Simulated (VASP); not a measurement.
# PtS2 (R3m) in VASP: single point with r2SCAN+rVV10

Aim: the single point of PtS2 with r2SCAN+rVV10.

All numbers are computed with VASP 6.6.1; they aren't measurements. Logs are shortened: lines on timing, memory, paths and dates and some standing lists are left out, and cuts for length are marked.

### 1 The cell of the first run

Symmetry: R3m, No. 160, trigonal system. The conventional cell has a = 3.478 Å, b = 3.478 Å, c = 15.307 Å, α = 90.00°, β = 90.00°, γ = 120.00°. Within 3.2 Å of Pt (site symmetry 3m) lie 6 S at 2.41 to 2.48 Å. S (site symmetry 3m) has 3 Pt at 2.48 Å and 4 S at 2.78 to 3.07 Å within 3.3 Å. Within 3.2 Å of S (site symmetry 3m) lie 3 Pt at 2.41 Å and 4 S at 2.78 to 3.07 Å.

### 2 Single point, r2SCAN+rVV10

File POSCAR:

```
PtS2
1.0
    1.7388860085      1.0039463063      5.1022483029
   -1.7388860085      1.0039463063      5.1022483029
    0.0000000000     -2.0078926090      5.1022483036
Pt S
1 2
Direct
    0.9972172688      0.9972172688      0.9972172688
    0.4252330500      0.4252330500      0.4252330500
    0.2435506812      0.2435506812      0.2435506812
```

File INCAR.step1:

```
PREC = Accurate
ENCUT = 520
ISMEAR = -1
SIGMA = 0.03
LREAL = F
LASPH = T
NELM = 60
NBANDS = 18
GGA = PE
ALGO = Normal
EDIFF = 1E-4
LWAVE = T
LCHARG = F
```

File INCAR.step2:

```
PREC = Accurate
ENCUT = 520
EDIFF = 1E-6
ISMEAR = -1
SIGMA = 0.03
LREAL = F
LASPH = T
NELM = 60
ALGO = Normal
ISIF = 2
LWAVE = F
LCHARG = T
METAGGA = R2SCAN
LMIXTAU = T
LUSE_VDW = T
IVDW_NL = 2
BPARAM = 11.95
CPARAM = 0.0093
LELF = T
LVHAR = T
NBANDS = 18
ISTART = 1
```

File KPOINTS:

```
Automatic mesh
0
Gamma
  8 8 8
```

Potentials or basis: VASP PAW PBE potentials, release 64 (Pt, S).

The run is started by

```console
$ cat potpaw_PBE.64/Pt/POTCAR potpaw_PBE.64/S/POTCAR > POTCAR
$ cp INCAR.step1 INCAR
$ mpirun -np 1 vasp_std > vasp.out
$ cp INCAR.step2 INCAR
$ mpirun -np 1 vasp_std > vasp.out
```

OUTCAR:

```text
PREC = Accurate
   ENCUT = 520
   EDIFF = 1E-6
   ISMEAR = -1
   LREAL = F
   LASPH = T
   NELM = 60
   ISIF = 2
   METAGGA = R2SCAN
   IVDW_NL = 2
   BPARAM = 11.95
   ISTART = 1

 ion  position               nearest neighbor table
   1  0.997  0.997  0.997-   3 2.41   3 2.41   3 2.41   2 2.48   2 2.48   2 2.48
   2  0.425  0.425  0.425-   1 2.48   1 2.48   1 2.48   3 2.78
   3  0.244  0.244  0.244-   1 2.41   1 2.41   1 2.41   2 2.78

  LATTYP: Found a trigonal (rhomboedric) cell.
 ALAT       =     5.4831168582
 COS(alpha) =     0.7988513056

  Lattice vectors:

 A1 = (   1.7388860085,   1.0039463063,   5.1022483029)
 A2 = (  -1.7388860085,   1.0039463063,   5.1022483029)
 A3 = (   0.0000000000,  -2.0078926090,   5.1022483036)

Analysis of symmetry for initial positions (statically):
=====================================================================
 Subroutine PRICEL returns:
 Original cell was already a primitive cell.

 Routine SETGRP: Setting up the symmetry group for a
 trigonal (rhombohedral) supercell.

 Subroutine GETGRP returns: Found  6 space group operations
 (whereof  6 operations were pure point group operations)
 out of a pool of 12 trial point group operations.

The static configuration has the point symmetry C_3v.

Analysis of symmetry for dynamics (positions and initial velocities):
=====================================================================
 Subroutine PRICEL returns:
 Original cell was already a primitive cell.

 Routine SETGRP: Setting up the symmetry group for a
 trigonal (rhombohedral) supercell.

 Subroutine GETGRP returns: Found  6 space group operations
 (whereof  6 operations were pure point group operations)
 out of a pool of 12 trial point group operations.

The dynamic configuration has the point symmetry C_3v.

 Subroutine INISYM returns: Found  6 space group operations
 (whereof  6 operations are pure point group operations),
 and found     1 'primitive' translations

----------------------------------------------------------------------------------------

                                     Primitive cell

  volume of cell :      53.4434

[... 84 lines left out ...]
   ISPIN  =      1    spin polarized calculation?
   LNONCOLLINEAR =      F non collinear calculations
   LSORBIT =      F    spin-orbit coupling
   LASPH  =      T    aspherical Exc in radial PAW
   ENCUT  =  520.0 eV  38.22 Ry    6.18 a.u.  10.19 10.19 10.19*2*pi/ulx,y,z
   NELM   =     60;   NELMIN=  2; NELMDL=  0     # of ELM steps
   EDIFF  = 0.1E-05   stopping-criterion for ELM
   LREAL  =      F    real-space projection
   EDIFFG = 0.1E-04   stopping-criterion for IOM
   NSW    =      0    number of steps for IOM
   IBRION =     -1    ionic relax: 0-MD 1-quasi-New 2-CG
   NFREE  =      0    steps in history (QN), initial steepest desc. (CG)
   ISIF   =      2    stress and relaxation
   ISYM   =      2    0-nonsym 1-usesym 2-fastsym
   POTIM  = 0.5000    time-step for ionic-motion
   TEBEG  =    0.0;   TEEND  =   0.0 temperature during run
   PSTRESS=    0.0 pullay stress
   NELECT =      22.0000    total number of electrons
   NUPDOWN=      -1.0000    fix difference up-down
   EMIN   =  10.00;   EMAX   =-10.00  energy-range for DOS
   EFERMI =   0.00;   METHOD = LEGACY
   ISMEAR =    -1;   SIGMA  =   0.03  broadening in eV -4-tet -1-fermi 0-gaus
   EFERMI_NEDOS =   21; number of points for ismear=-14 and -15
   IALGO  =     38    algorithm
   IMIX   =      4    mixing-type and parameters
     AMIX     =   0.40;   BMIX     =  1.00
     AMIX_MAG =   1.60;   BMIX_MAG =  1.00
  volume/ion in A,a.u.               =      17.81       120.22
  Fermi-wavevector in a.u.,A,eV,Ry     =   1.217823  2.301352 20.178710  1.483093
  Thomas-Fermi vector in A             =   2.353131
   LORBIT       =      0    0 simple, 1 ext, 2 COOP (PROOUT), +10 PAW based schemes
   METAGGA = R2SCAN    functional components
   LHFCALC =     F    Hartree Fock is set to
   AEXX    =    0.0000 exact exchange contribution
   IVDW_NL    =     2    kernel type
   BPARAM     =11.9500
   IVDW    =     0    specifies the selected vdW correction
   LEPSILON=     F    determine dielectric tensor
   LRPA    =     F    only Hartree local field effects (RPA)
 non-spin polarized calculation
  energy-cutoff  :      520.00
  volume of cell :       53.44
 maximum number of plane-waves:      1459
 NGX is ok and might be reduce to    42

 number of electron      22.0000000 magnetization

 Free energy of the ion-electron system (eV)
  ---------------------------------------------------
  ext. energy  EPLUGINS =         0.00000000
  ---------------------------------------------------
  free energy    TOTEN  =       -66.62946009 eV

  energy without entropy =      -66.62490946  energy(sigma->0) =      -66.62718478

 E-fermi :   7.2829     XC(G=0): -11.6744

 val. band max:        7.2483460639   @ k =   0.3750   0.2500   0.2500
 cond. band min:       7.2907622257   @ k =   0.2500   0.1250   0.1250
 fundamental gap:      0.0424161618
 Fermi energy:         7.2829101130

 k-point     1 :       0.0000    0.0000    0.0000
  band No.  band energies     occupation
      1      -9.2192      2.00000
      2      -6.0104      2.00000
      3      -0.9130      2.00000
      4       1.4094      2.00000
      5       1.4094      2.00000
      6       2.3368      2.00000
[... 481 lines left out ...]
      5       1.6210      2.00000
      6       2.2348      2.00000
[... 10 lines left out ...]
     17      16.8573      0.00000
     18      16.9884      0.00000

 [... further k-points ...]

------------------------ aborting loop because EDIFF is reached ----------------------------------------

  FORCE on cell =-STRESS in cart. coord.  units (eV):
  Direction    XX          YY          ZZ          XY          YZ          ZX
  --------------------------------------------------------------------------------------
  -------------------------------------------------------------------------------------
  Total        0.0588385      0.0588385      0.0134376      0.0000000     -0.0000000      0.0000000
  in kB        1.7639162      1.7639162      0.4028439      0.0000000     -0.0000000      0.0000000
  external PRESSURE =       1.3102254 kB  Pullay stress =       0.0000000 kB

 VOLUME and BASIS-vectors are now :
 -----------------------------------------------------------------------------
  energy-cutoff  :      520.00
  volume of cell :       53.44
      direct lattice vectors                 reciprocal lattice vectors
     1.738886008  1.003946306  5.102248303     0.287540412  0.166011535  0.065330676
    -1.738886008  1.003946306  5.102248303    -0.287540412  0.166011535  0.065330676
     0.000000000 -2.007892609  5.102248304     0.000000000 -0.332023069  0.065330677

 POSITION                                       TOTAL-FORCE (eV/Angst)
 -----------------------------------------------------------------------------------
      0.00000      0.00000     15.26415         0.000000     -0.000000     -0.000977
      0.00000      0.00000      6.50893         0.000000     -0.000000     -0.011817
      0.00000      0.00000      3.72797         0.000000      0.000000      0.012794
 -----------------------------------------------------------------------------------
    total drift:                               -0.000000      0.000000      0.000021

  FREE ENERGIE OF THE ION-ELECTRON SYSTEM (eV)
  ---------------------------------------------------
  free  energy   TOTEN  =       -66.6294600869 eV

  energy  without entropy=      -66.6249094642  energy(sigma->0) =      -66.62718478
```

Wall time 5.7 min (1 thread of Intel Xeon 6975P-C (Granite Rapids), shared host); peak memory 0.57 GiB.

Results:

| Item | Value |
| --- | --- |
| Free energy | -66.6295 eV |
| Pressure | 0.1 GPa |
| Largest force | 0.013 eV/Å |
| Band gap on the k mesh | zero (bands 11 and 12 overlap by 0.60 eV) |

Forces on the atoms (eV/Å):
```
Pt   0.000  0.000 -0.001
S    0.000  0.000 -0.012
S    0.000  0.000  0.013
```

Caveat: the PAW data sets were made with another functional, which shifts forces and pressure a little; spin-orbit coupling is left out, which moves the levels of the heavy elements.

The gap in the log of VASP goes by the Fermi energy; the results here count the filled bands.